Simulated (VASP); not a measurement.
# As (R-3m) in VASP: vibrations by perturbation theory with PBE

Aim: the vibrations by perturbation theory of As with PBE.

Program: VASP 6.6.1. These are calculated values, not measurements. Logs are shortened: lines on timing, memory, paths and dates and some standing lists are left out, and cuts for length are marked.

## 1. The cell of the first run

It takes space group R-3m (No. 166, trigonal). The conventional cell has a = 3.762 Å, b = 3.762 Å, c = 10.542 Å, α = 90.00°, β = 90.00°, γ = 120.00°. As (site symmetry 3m) has 6 As at 2.51 to 3.14 Å within 3.3 Å.

## 2. Vibrations by perturbation theory, PBE

Input file INCAR:

```
  PREC = Accurate
  ENCUT = 500
  EDIFF = 1E-8
  ISMEAR = 1
  SIGMA = 0.15
  LREAL = F
  LASPH = T
  NELM = 120
  ALGO = Normal
  ISIF = 2
  LWAVE = F
  LCHARG = F
  GGA = PE
  NBANDS = 12
  IBRION = 8
  NSW = 1
  GGA_COMPAT = F
```

Input file KPOINTS:

```
Automatic mesh
0
Gamma
  5 5 5
```

Input file POSCAR:

```
As
1.0
    1.8807969000      1.0858786000      3.5140619900
   -1.8807969000      1.0858786000      3.5140619900
    0.0000000000     -2.1717571900      3.5140619900
As
2
Direct
    0.7740000000      0.7740000000      0.7740000000
    0.2260000000      0.2260000000      0.2260000000
```

Potentials or basis: VASP PAW PBE potentials, release 64 (As).

The run is started by

```sh
> cat potpaw_PBE.64/As/POTCAR > POTCAR
> mpirun -np 1 vasp_std > vasp.out
```

OUTCAR:

```text
PREC = Accurate
   ENCUT = 500
   EDIFF = 1E-8
   ISMEAR = 1
   LREAL = F
   LASPH = T
   NELM = 120
   ISIF = 2
   GGA = PE
   IBRION = 8
   NSW = 1

 ion  position               nearest neighbor table
   1  0.774  0.774  0.774-   2 2.51   2 2.51   2 2.51
   2  0.226  0.226  0.226-   1 2.51   1 2.51   1 2.51

  LATTYP: Found a trigonal (rhomboedric) cell.
 ALAT       =     4.1309999979
 COS(alpha) =     0.5854247158

  Lattice vectors:

 A1 = (   1.8807969000,   1.0858786000,   3.5140619900)
 A2 = (  -1.8807969000,   1.0858786000,   3.5140619900)
 A3 = (   0.0000000000,  -2.1717571900,   3.5140619900)

Analysis of symmetry for initial positions (statically):
=====================================================================
 Subroutine PRICEL returns:
 Original cell was already a primitive cell.

 Routine SETGRP: Setting up the symmetry group for a
 trigonal (rhombohedral) supercell.

 Subroutine GETGRP returns: Found 12 space group operations
 (whereof 12 operations were pure point group operations)
 out of a pool of 12 trial point group operations.

The static configuration has the point symmetry D_3d.

Analysis of symmetry for dynamics (positions and initial velocities):
=====================================================================
 Subroutine PRICEL returns:
 Original cell was already a primitive cell.

 Routine SETGRP: Setting up the symmetry group for a
 trigonal (rhombohedral) supercell.

 Subroutine GETGRP returns: Found 12 space group operations
 (whereof 12 operations were pure point group operations)
 out of a pool of 12 trial point group operations.

The dynamic configuration has the point symmetry D_3d.

 Subroutine INISYM returns: Found 12 space group operations
 (whereof 12 operations are pure point group operations),
 and found     1 'primitive' translations

[... 448 lines left out ...]
     0.000000000 -2.171757190  3.514061990     0.000000000 -0.306971087  0.094856988

 POSITION                                       TOTAL-FORCE (eV/Angst)
 -----------------------------------------------------------------------------------
      0.00000      0.00000      8.15965         0.000000     -0.000000     -0.295860
      0.00000      0.00000      2.38253         0.000000      0.000000      0.295860
 -----------------------------------------------------------------------------------
    total drift:                               -0.000000     -0.000000      0.000000

  FREE ENERGIE OF THE ION-ELECTRON SYSTEM (eV)
  ---------------------------------------------------
  free  energy   TOTEN  =        -9.3678492518 eV

  energy  without entropy=       -9.3647376502  energy(sigma->0) =       -9.36681205

[... ionic steps 2 to 3 ...]

--------------------------------------- Ionic step        4  -------------------------------------------

------------------------ aborting loop because EDIFF is reached ----------------------------------------

[... ionic steps 5 to 5 ...]

--------------------------------------- Ionic step        6  -------------------------------------------

 Free energy of the ion-electron system (eV)
  ---------------------------------------------------
  ---------------------------------------------------
  free energy    TOTEN  =        -0.04091880 eV

  energy without entropy =       -0.04091664

------------------------ aborting loop because EDIFF is reached ----------------------------------------

 INTERNAL STRAIN TENSOR  FOR ION    1  DIRECTION 3   (eV/Angst):
 -----------------------------------------------------------------------------
     5.84728  0.00000  0.00000
    -0.00000  5.84728  0.00000
     0.00000  0.00000  8.66282

 INTERNAL STRAIN TENSOR FOR ION    2 for displacements in x,y,z  (eV/Angst):
          X           Y           Z          XY          YZ          ZX
  --------------------------------------------------------------------------------
  x     0.00000    -0.00000    -0.00000     4.45910     0.00000    -7.37336
  y     4.45910    -4.45910    -0.00000     0.00000    -7.49641     0.00000
  z    -5.84728    -5.84728    -8.66282     0.00000    -0.00000     0.00000

 SECOND DERIVATIVES (NOT SYMMETRIZED)
 ------------------------------------
               1X          1Y          1Z          2X          2Y          2Z
  1X    -4.935354    0.000000   -0.000000    4.935354    0.000000    0.000000
  1Y     0.000000   -4.935354   -0.000000    0.000000    4.935354    0.000000
  1Z     0.000000   -0.000000   -9.065197    0.000000    0.000000    9.065197
  2X     4.935354    0.000000    0.000000   -4.935354    0.000000   -0.000000
  2Y     0.000000    4.935354    0.000000    0.000000   -4.935354   -0.000000
  2Z     0.000000    0.000000    9.065197    0.000000   -0.000000   -9.065197

 Eigenvectors and eigenvalues of the dynamical matrix
 ----------------------------------------------------

   1 f  =    7.690413 THz    48.320289 2PiTHz  256.524563 cm-1    31.804978 meV
             X         Y         Z           dx          dy          dz
      0.000000  0.000000  8.159652    -0.000000   -0.000000   -0.707107
      0.000000  0.000000  2.382534     0.000000    0.000000    0.707107
[... 11 lines left out ...]
   4 f  =    0.000000 THz     0.000001 2PiTHz    0.000004 cm-1     0.000001 meV
             X         Y         Z           dx          dy          dz
      0.000000  0.000000  8.159652    -0.015799   -0.257068    0.658534
      0.000000  0.000000  2.382534    -0.015799   -0.257068    0.658534

   5 f/i=    0.000000 THz     0.000000 2PiTHz    0.000002 cm-1     0.000000 meV
             X         Y         Z           dx          dy          dz
      0.000000  0.000000  8.159652     0.703256    0.061351    0.040821
      0.000000  0.000000  2.382534     0.703256    0.061351    0.040821

   6 f/i=    0.000000 THz     0.000001 2PiTHz    0.000004 cm-1     0.000000 meV
             X         Y         Z           dx          dy          dz
      0.000000  0.000000  8.159652    -0.071977    0.655860    0.254297
      0.000000  0.000000  2.382534    -0.071977    0.655860    0.254297

--------------------------------------------------------------------------------------------------------

 ELASTIC MODULI CONTR FROM IONIC RELAXATION (kBar)
 Direction    XX          YY          ZZ          XY          YZ          ZX
 --------------------------------------------------------------------------------
 XX        -290.2322      9.5680   -207.9038     -0.0000    252.0045      0.0000
 YY           9.5680   -290.2322   -207.9038      0.0000   -252.0045     -0.0000
 ZZ        -207.9038   -207.9038   -308.0122      0.0000     -0.0000     -0.0000
 XY          -0.0000      0.0000      0.0000   -149.9001      0.0000    247.8682
 YZ         252.0045   -252.0045     -0.0000      0.0000   -423.6574     -0.0000
 ZX           0.0000     -0.0000     -0.0000    247.8682     -0.0000   -409.8639
 --------------------------------------------------------------------------------
```

stdout:

```text
POSCAR found type information on POSCAR As
 POSCAR found :  1 types and       2 ions
 scaLAPACK will be used
 LDA part: xc-table for (Slater+PW92), standard interpolation
 POSCAR, INCAR and KPOINTS ok, starting setup
 FFT: planning ... GRIDC
 FFT: planning ... GRID_SOFT
 FFT: planning ... GRID
 WAVECAR not read
 entering main loop
 Linear response reoptimize wavefunctions to high precision
 Linear response DOF=           2
 Linear response progress:
 first order change of Fermi-energy  -0.61593E-04
 force on displaced ion       1 direction 1 :  -4.935   0.001  -0.001
 Linear response progress:
 first order change of Fermi-energy  -0.36374E+00
 force on displaced ion       1 direction 3 :   0.000  -0.000  -9.065
 Linear response finished
```

Wall time 1.8 min (1 thread of Intel Xeon 8481C, shared host); peak memory 0.22 GiB.

What came out:

```
Highest phonon frequency at Γ : 257 cm⁻¹
```

Phonon frequencies in cm⁻¹ (negative: imaginary):
| q point | frequencies |
| --- | --- |
| (0.000, 0.000, 0.000) | 0 0 0 189 189 257 |

Caveat: the k points lie up to 0.40 Å⁻¹ apart; the cell stands under pressure or tension, which shifts response properties.
